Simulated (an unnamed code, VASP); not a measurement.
**One calculation of LiBr, two programs**

The input INCAR:

```
SYSTEM = LiBr
ALGO = Normal ; EDIFF = 1E-6
ENCUT = 750 ; GGA = PE
GGA_COMPAT = .FALSE. ; ISIF = 2
ISMEAR = 0 ; LASPH = .TRUE.
LCHARG = .FALSE. ; LREAL = .FALSE.
LWAVE = .FALSE. ; NBANDS = 12
NELM = 120 ; PREC = Accurate
SIGMA = 0.01
```

KPOINTS

```
k-points
0
G
  3 3 3
  0 0 0
```

The input POSCAR:

```
LiBr
1.0
    0.0000000000      2.7506500000      2.7506500000
    2.7506500000      0.0000000000      2.7506500000
    2.7506500000      2.7506500000      0.0000000000
Li Br
1 1
Direct
    0.0131579668      0.0018363948     -0.0003766230
    0.4988571757      0.4998405011      0.5000327118
```

Input for the unnamed code:

```yaml
crystal:
  lattice:
    - [0.0, 2.75065, 2.75065]
    - [2.75065, 0.0, 2.75065]
    - [2.75065, 2.75065, 0.0]
  atoms:
    - { symbol: Li, position: [0.013157966844704954, 0.0018363948358741296, -0.0003766229553796942] }
    - { symbol: Br, position: [0.4988571756853431, 0.4998405010613636, 0.5000327117611153] }
basis:
  ecutwfc: 450.0
kpoints:
  mp_grid:
    grid: [3, 3, 3]
hamiltonian:
  xc: pbe
scf:
  occupations:
    method: fixed
output:
  forces: true
```

Alike in both runs: task single point; functional PBE; k mesh 3 × 3 × 3; no spin polarisation.

```csv
,VASP,unnamed code
version,VASP 6.6.1,unnamed code
potentials or method,"VASP PAW PBE potentials, release 64 (Li_sv, Br), cutoff 750 eV","plane waves, PAW"
occupations,"gaussian, width 0.01 eV",fixed
valence electrons in the cell,10,10
```

|  | VASP | unnamed code | unnamed code less VASP |
| --- | --- | --- | --- |
| rms of the force components (eV/Å) | 0.015 | 0.015 | +0.0001 |

Atom by atom the forces differ by 0.000 eV/Å (rms over components).

The k mesh is coarse, so the values compare programs but aren't converged.
